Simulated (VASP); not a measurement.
# SiRu in VASP: a series of runs

Runs on SiRu. Level: PBEsol. Tasks: single point.

All numbers are computed with VASP 6.6.1; they aren't measurements. Logs are shortened: lines on timing, memory, paths and dates and some standing lists are left out, and cuts for length are marked.

### Step 1. The cell of the first run

The structure is cubic, space group Pm-3m (No. 221). Conventional cell: a = 2.973 Å, b = 2.973 Å, c = 2.973 Å, α = 90.00°, β = 90.00°, γ = 90.00°. Within 3.4 Å of Ru (site symmetry m-3m) lie 8 Si at 2.57 Å and 6 Ru at 2.97 Å. Within 3.4 Å of Si (site symmetry m-3m) lie 8 Ru at 2.57 Å and 6 Si at 2.97 Å.

### Step 2. Single point, PBEsol

File INCAR:

```
ALGO = Normal
EDIFF = 1E-6
ENCUT = 500
GGA = PS
GGA_COMPAT = False
ISIF = 2
ISMEAR = -1
LASPH = True
LCHARG = False
LREAL = False
LWAVE = False
NBANDS = 16
NELM = 120
PREC = Accurate
SIGMA = 0.02
```

File KPOINTS:

```
k-points
0
Gamma
  14 14 14
```

File POSCAR:

```
SiRu
1.0
    2.9733174935      0.0000000000      0.0000000000
    0.0000000000      2.9733174935      0.0000000000
    0.0000000000      0.0000000000      2.9733174935
Ru Si
1 1
Direct
    0.0000000000      0.0000000000      0.0000000000
    0.5000000000      0.5000000000      0.5000000000
```

Potentials or basis: VASP PAW PBE potentials, release 64 (Ru_pv, Si).

Run with:

```bash
cat potpaw_PBE.64/Ru_pv/POTCAR potpaw_PBE.64/Si/POTCAR > POTCAR
mpirun -np 1 vasp_std > vasp.out
```

OUTCAR:

```text
EDIFF = 1E-6
   ENCUT = 500
   GGA = PS
   ISIF = 2
   ISMEAR = -1
   LASPH = True
   LREAL = False
   NELM = 120
   PREC = Accurate

 ion  position               nearest neighbor table
   1  0.000  0.000  0.000-   2 2.57   2 2.57   2 2.57   2 2.57   2 2.57   2 2.57   2 2.57   2 2.57

   2  0.500  0.500  0.500-   1 2.57   1 2.57   1 2.57   1 2.57   1 2.57   1 2.57   1 2.57   1 2.57

  LATTYP: Found a simple cubic cell.
 ALAT       =     2.9733174935

  Lattice vectors:

 A1 = (   2.9733174935,   0.0000000000,   0.0000000000)
 A2 = (   0.0000000000,   2.9733174935,   0.0000000000)
 A3 = (   0.0000000000,   0.0000000000,   2.9733174935)

Analysis of symmetry for initial positions (statically):
=====================================================================
 Subroutine PRICEL returns:
 Original cell was already a primitive cell.

 Routine SETGRP: Setting up the symmetry group for a
 simple cubic supercell.

 Subroutine GETGRP returns: Found 48 space group operations
 (whereof 48 operations were pure point group operations)
 out of a pool of 48 trial point group operations.

The static configuration has the point symmetry O_h .

Analysis of symmetry for dynamics (positions and initial velocities):
=====================================================================
 Subroutine PRICEL returns:
 Original cell was already a primitive cell.

 Routine SETGRP: Setting up the symmetry group for a
 simple cubic supercell.

 Subroutine GETGRP returns: Found 48 space group operations
 (whereof 48 operations were pure point group operations)
 out of a pool of 48 trial point group operations.

The dynamic configuration has the point symmetry O_h .

 Subroutine INISYM returns: Found 48 space group operations
 (whereof 48 operations are pure point group operations),
 and found     1 'primitive' translations

----------------------------------------------------------------------------------------

                                     Primitive cell

  volume of cell :      26.2860

  direct lattice vectors                    reciprocal lattice vectors
     2.973317494  0.000000000  0.000000000     0.336324662  0.000000000  0.000000000
     0.000000000  2.973317494  0.000000000     0.000000000  0.336324662  0.000000000
     0.000000000  0.000000000  2.973317494     0.000000000  0.000000000  0.336324662

  length of vectors
     2.973317494  2.973317494  2.973317494     0.336324662  0.336324662  0.336324662

  position of ions in fractional coordinates (direct lattice)
[... 73 lines left out ...]
   ISPIN  =      1    spin polarized calculation?
   LNONCOLLINEAR =      F non collinear calculations
   LSORBIT =      F    spin-orbit coupling
   LASPH  =      T    aspherical Exc in radial PAW
   ENCUT  =  500.0 eV  36.75 Ry    6.06 a.u.   5.42  5.42  5.42*2*pi/ulx,y,z
   NELM   =    120;   NELMIN=  2; NELMDL= -5     # of ELM steps
   EDIFF  = 0.1E-05   stopping-criterion for ELM
   LREAL  =      F    real-space projection
[... 7 lines left out ...]
   TEBEG  =    0.0;   TEEND  =   0.0 temperature during run
   PSTRESS=    0.0 pullay stress
   NELECT =      18.0000    total number of electrons
   NUPDOWN=      -1.0000    fix difference up-down
   EMIN   =  10.00;   EMAX   =-10.00  energy-range for DOS
   EFERMI =   0.00;   METHOD = LEGACY
   ISMEAR =    -1;   SIGMA  =   0.02  broadening in eV -4-tet -1-fermi 0-gaus
   EFERMI_NEDOS =   21; number of points for ismear=-14 and -15
   IALGO  =     38    algorithm
   IMIX   =      4    mixing-type and parameters
     AMIX     =   0.40;   BMIX     =  1.00
     AMIX_MAG =   1.60;   BMIX_MAG =  1.00
  volume/ion in A,a.u.               =      13.14        88.69
  Fermi-wavevector in a.u.,A,eV,Ry     =   1.442971  2.726820 28.329593  2.082166
  Thomas-Fermi vector in A             =   2.561432
   LORBIT       =      0    0 simple, 1 ext, 2 COOP (PROOUT), +10 PAW based schemes
   GGA     = PS    functional components
   LHFCALC =     F    Hartree Fock is set to
   AEXX    =    0.0000 exact exchange contribution
   IVDW    =     0    specifies the selected vdW correction
   LEPSILON=     F    determine dielectric tensor
   LRPA    =     F    only Hartree local field effects (RPA)
 non-spin polarized calculation
  energy-cutoff  :      500.00
  volume of cell :       26.29
 maximum number of plane-waves:       691
 NGX is ok and might be reduce to    24
   NGX = 11   NGY = 11   NGZ = 11

 number of electron      17.9999996 magnetization

 Free energy of the ion-electron system (eV)
  ---------------------------------------------------
  ext. energy  EPLUGINS =         0.00000000
  ---------------------------------------------------
  free energy    TOTEN  =       -17.26633935 eV

  energy without entropy =      -17.26584716  energy(sigma->0) =      -17.26609325

 E-fermi :  12.3743     XC(G=0): -13.0474

 val. band max:       12.3352291594   @ k =   0.5000   0.4286   0.4286
 cond. band min:      12.4070591443   @ k =   0.5000   0.4286   0.3571
 fundamental gap:      0.0718299850
 Fermi energy:        12.3743445673

 k-point     1 :       0.0000    0.0000    0.0000
  band No.  band energies     occupation
      1     -30.3600      2.00000
      2     -30.3600      2.00000
      3     -30.3600      2.00000
      4      -0.3774      2.00000
      5       7.6162      2.00000
      6       7.6162      2.00000
[... 433 lines left out ...]
      3     -30.3358      2.00000
      4       2.3365      2.00000
      5       6.3579      2.00000
      6       8.3081      2.00000
[... 8 lines left out ...]
     15      23.3255      0.00000
     16      24.2412      0.00000

 [... further k-points ...]

------------------------ aborting loop because EDIFF is reached ----------------------------------------

  FORCE on cell =-STRESS in cart. coord.  units (eV):
  Direction    XX          YY          ZZ          XY          YZ          ZX
  --------------------------------------------------------------------------------------
  -------------------------------------------------------------------------------------
  Total       -2.5249331     -2.5249331     -2.5249331      0.0000000      0.0000000     -0.0000000
  in kB     -153.8992863   -153.8992863   -153.8992863      0.0000000      0.0000000     -0.0000000
  external PRESSURE =    -153.8992863 kB  Pullay stress =       0.0000000 kB

 VOLUME and BASIS-vectors are now :
 -----------------------------------------------------------------------------
  energy-cutoff  :      500.00
  volume of cell :       26.29
      direct lattice vectors                 reciprocal lattice vectors
     2.973317494  0.000000000  0.000000000     0.336324662  0.000000000  0.000000000
     0.000000000  2.973317494  0.000000000     0.000000000  0.336324662  0.000000000
     0.000000000  0.000000000  2.973317494     0.000000000  0.000000000  0.336324662

 POSITION                                       TOTAL-FORCE (eV/Angst)
 -----------------------------------------------------------------------------------
      0.00000      0.00000      0.00000         0.000000      0.000000      0.000000
      1.48666      1.48666      1.48666         0.000000      0.000000      0.000000
 -----------------------------------------------------------------------------------
    total drift:                                0.000000      0.000000      0.000000

  FREE ENERGIE OF THE ION-ELECTRON SYSTEM (eV)
  ---------------------------------------------------
  free  energy   TOTEN  =       -17.2663393490 eV

  energy  without entropy=      -17.2658471568  energy(sigma->0) =      -17.26609325
```

stdout:

```text
POSCAR found type information on POSCAR RuSi
 POSCAR found :  2 types and       2 ions
 scaLAPACK will be used
 -----------------------------------------------------------------------------
|                                                                             |
|                                                                             |
|     You enforced a specific xc type in the INCAR file but a different       |
|     I HOPE YOU KNOW WHAT YOU ARE DOING!                                     |
|                                                                             |
 -----------------------------------------------------------------------------

 LDA part: xc-table for (Slater+PW92), standard interpolation
 POSCAR, INCAR and KPOINTS ok, starting setup
 FFT: planning ... GRIDC
 FFT: planning ... GRID_SOFT
 FFT: planning ... GRID
 WAVECAR not read
 entering main loop
```

Wall time 14 s (1 thread of Intel Xeon 6975P-C (Granite Rapids), shared host); peak memory 0.17 GiB.

What came out:

- Free energy: -17.2663 eV
- Pressure: -15.4 GPa
- Band gap on the k mesh: zero (bands 9 and 10 overlap by 0.94 eV)

Levels at points of the mesh, in eV from the Fermi level:
| k point | band 5 | band 6 | band 7 | band 8 | band 9 | band 10 | band 11 | band 12 | band 13 | band 14 |
| --- | --- | --- | --- | --- | --- | --- | --- | --- | --- | --- |
| (0.00, 0.00, 0.00) | -4.76 | -4.76 | -0.85 | -0.85 | -0.85 | 2.50 | 2.50 | 2.50 | 9.20 | 9.20 |
| (0.50, 0.00, 0.00) | -7.94 | -3.86 | -3.11 | -3.11 | -0.54 | 1.03 | 5.59 | 8.33 | 8.33 | 9.23 |
| (0.50, 0.50, 0.00) | -4.26 | -4.08 | -4.08 | -2.29 | -2.29 | 0.58 | 2.87 | 4.12 | 5.69 | 10.95 |
| (0.50, 0.50, 0.50) | -6.66 | -6.66 | -3.37 | 0.68 | 0.68 | 2.72 | 2.72 | 2.72 | 6.02 | 6.02 |

Caveat: the cell stands under tension; the PAW data sets were made with another functional, which shifts forces and pressure a little.

### Step 3. Single point, PBEsol

This run uses another cell than the first one, of 12.40 Å³/atom.

File INCAR:

```
SYSTEM = SiRu
PREC = Accurate ; ENCUT = 500
EDIFF = 1E-6 ; ISMEAR = -1
SIGMA = 0.02 ; LREAL = .False.
LASPH = .True. ; NELM = 120
ALGO = Normal ; ISIF = 2
LWAVE = .False. ; LCHARG = .False.
GGA = PS ; NBANDS = 16
GGA_COMPAT = .False.
```

File KPOINTS:

```
Automatic mesh
0
Gamma
  14 14 14
  0 0 0
```

File POSCAR:

```
SiRu
1.0
    2.9161240700      0.0000000000      0.0000000000
    0.0000000000      2.9161240700      0.0000000000
    0.0000000000      0.0000000000      2.9161240700
Ru Si
1 1
Direct
    0.0000000000      0.0000000000      0.0342920938
    0.5000000000      0.5000000000      0.5000000000
```

Potentials or basis: VASP PAW PBE potentials, release 64 (Ru_pv, Si).

Run with:

```bash
cat potpaw_PBE.64/Ru_pv/POTCAR potpaw_PBE.64/Si/POTCAR > POTCAR
mpirun -np 1 vasp_std > vasp.out
```

Wall time 42 s (1 thread of Intel Xeon 6975P-C (Granite Rapids), shared host); peak memory 0.22 GiB.

The run converged. Its results:

```yaml
Free_energy: -17.3253 eV
Pressure: -0.7 GPa
Largest_force: 0.475 eV/Å
Band_gap_on_the_k_mesh: zero (bands 9 and 10 overlap by 0.90 eV)
```

Forces on the atoms (eV/Å):
```
Ru   0.000  0.000 -0.475
Si   0.000  0.000  0.475
```

Stress tensor (GPa, compression positive):
```
-0.56  0.00  0.00
 0.00 -0.56  0.00
 0.00  0.00 -0.92
```

Levels at points of the mesh, in eV from the Fermi level:
```csv
k point,band 6,band 7,band 8,band 9,band 10,band 11,band 12,band 13
"(0.00, 0.00, 0.00)",-5.23,-0.96,-0.95,-0.95,2.63,2.63,2.66,9.36
"(0.50, 0.00, 0.00)",-4.24,-3.42,-3.37,-0.61,1.12,5.31,8.77,8.90
"(0.00, 0.00, 0.50)",-4.26,-3.38,-3.38,-0.63,1.15,5.42,8.72,8.72
"(0.50, 0.50, 0.00)",-4.34,-4.34,-2.48,-2.48,0.63,3.21,4.37,6.10
"(0.00, 0.50, 0.50)",-4.31,-4.14,-2.58,-2.53,0.63,3.28,4.39,5.98
"(0.50, 0.50, 0.50)",-7.16,-3.20,0.74,0.74,2.69,2.69,2.75,6.47
```

Caveat: the PAW data sets were made with another functional, which shifts forces and pressure a little.
